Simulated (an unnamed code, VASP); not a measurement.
## BaS: VASP beside the unnamed code

File POSCAR:

```
BaS
1.0
    5.4874093193      0.0000000000      0.0000000000
   -2.7437046596      4.7522358715      0.0000000000
    0.0000000000      0.0000000000      6.5085181511
Ba S
2 2
Direct
    0.3333333333      0.6666666667     -0.0625000000
    0.6666666667      0.3333333333      0.4375000000
    0.3333333333      0.6666666667      0.4375000000
    0.6666666667      0.3333333333      0.9375000000
```

File INCAR.step1:

```
SYSTEM = BaS
PREC = Accurate
ENCUT = 520
ISMEAR = 0
SIGMA = 0.01
LREAL = .False.
LASPH = .True.
NELM = 100
NBANDS = 24
GGA = PE
ALGO = Normal
EDIFF = 1E-4
LWAVE = .True.
LCHARG = .False.
```

INCAR.step2

```
SYSTEM = BaS
PREC = Accurate
ENCUT = 520
EDIFF = 1E-7
ISMEAR = 0
SIGMA = 0.01
LREAL = .False.
LASPH = .True.
NELM = 100
ALGO = Normal
ISIF = 2
LWAVE = .False.
LCHARG = .False.
METAGGA = R2SCAN
LMIXTAU = .True.
NBANDS = 24
ISTART = 1
```

The input KPOINTS:

```
regular mesh
0
Gamma
  6 6 4
  0 0 0
```

Input for the unnamed code:

```yaml
crystal:
  lattice:
    - [5.4874093193, 0.0, 0.0]
    - [-2.7437046596, 4.7522358715, 0.0]
    - [0.0, 0.0, 6.5085181511]
  atoms:
    - { symbol: Ba, position: [0.3333333333, 0.6666666667, -0.0625] }
    - { symbol: Ba, position: [0.6666666667, 0.3333333333, 0.4375] }
    - { symbol: S, position: [0.3333333333, 0.6666666667, 0.4375] }
    - { symbol: S, position: [0.6666666667, 0.3333333333, 0.9375] }
kpoints:
  mp_grid: { grid: [6, 6, 4] }
hamiltonian:
  xc: r2scan
scf:
  occupations: { method: fixed }
  n_extra_bands: 5
output:
  forces: true
  stress: true
  eigenvalues: true
```

Alike in both runs: task single point; functional r2SCAN; k mesh 6 × 6 × 4; no spin polarisation.

|  | VASP | unnamed code |
| --- | --- | --- |
| version | VASP 6.6.1 | unnamed code |
| potentials or method | VASP PAW PBE potentials, release 64 (Ba_sv, S) | plane waves, PAW |
| plane-wave cutoff (eV) | 520 | 500 |
| occupations | gaussian, width 0.01 eV | fixed |
| valence electrons in the cell | 32 | 32 |

```tsv
	VASP	unnamed code	unnamed code less VASP
gap on the k mesh at the Fermi level (eV)	2.89	2.96	+0.072
pressure (GPa)	-1.4	-1.8	-0.36
traceless stress, the component that is largest in VASP (GPa)	-0.17	-0.23	-0.062
```

VASP's potentials were made for PBE, not for r2SCAN.

Neither program's run includes spin-orbit coupling.

Cost of the runs:

|  | VASP | unnamed code |
| --- | --- | --- |
| wall time | not given | 6 s |
| run on | 1 core | 2 threads |
| processor | Intel Xeon 8259CL | Arm Neoverse V1 |
| launch command | `mpirun -np 1 vasp_std > vasp.out` | `dft run input.yaml --threads 2 --pin off --max-ram 2764MiB --backend cpu --events-out ev --progress --plain --runs-dir out` |

Each time is that of a single run on a shared host, so it is rough. A time includes anything else that the run computed. The unnamed code was a development build. These times show the scale of the cost.
